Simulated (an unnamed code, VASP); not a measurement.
Two plane-wave programs on SnO2

```
Sn O
1.0
     5.16980    0.00000    0.00000
     0.00000    5.16980    0.00000
     0.00000    0.00000    5.16980
Sn O
4 8
Direct
  0.05078 0.50000 0.50000
  0.55078 0.50000 0.00000
  0.55078 0.00000 0.50000
  0.05078 0.00000 0.00000
  0.33909 0.16091 0.83909
  0.16091 0.83909 0.33909
  0.83909 0.33909 0.16091
  0.66091 0.66091 0.66091
  0.33909 0.33909 0.33909
  0.16091 0.66091 0.83909
  0.83909 0.16091 0.66091
  0.66091 0.83909 0.16091
```

Change from the starting cell: all Sn atoms moved +0.263 Å, as atom 1 along Cartesian [1 0 0].

Alike in both runs: task single point; functional PBE; k mesh 8 × 8 × 8; occupations gaussian, width 0.05 eV; no spin polarisation.

```csv
,VASP,unnamed code
version,VASP 6.6.1,unnamed code
potentials or method,"VASP PAW PBE potentials, release 64 (Sn_d, O)","scalar-relativistic, plane waves, PAW"
plane-wave cutoff (eV),520,420
valence electrons in the cell,104,104
```

The unnamed code gave:

```
gap on the k mesh at the Fermi level (eV)                     : 0.58
least direct gap on the mesh (eV)                             : 0.64
pressure (GPa)                                                : 7.5
traceless stress, the component that is largest in VASP (GPa) : 2.14
rms of the force components (eV/Å)                            : 1.662
```

What did VASP give for the same quantities?

gap on the k mesh at the Fermi level (eV): 0.56; least direct gap on the mesh (eV): 0.63; pressure (GPa): 8.0; traceless stress, the component that is largest in VASP (GPa): 1.98; rms of the force components (eV/Å): 1.694.

Atom by atom the forces differ by 0.036 eV/Å (rms over components).

Run times:

|  | VASP | unnamed code |
| --- | --- | --- |
| wall time | not given | 57 s |
| run on | 4 cores (one MPI rank each) | 4 threads |
| processor | virtual AMD Turin | Intel Xeon at 2.5 GHz (Skylake/Cascade Lake) |
| launch command | `mpirun -np 4 vasp_std > vasp.out` | `dft run input.yaml --threads 4 --pin off --max-ram 9216MiB --backend cpu --events-out ev --progress --plain --runs-dir out` |

Each time is that of a single run on a shared host, so it is rough. A run may also have computed things that aren't shown. The unnamed code was a development build. These times show the scale of the cost.
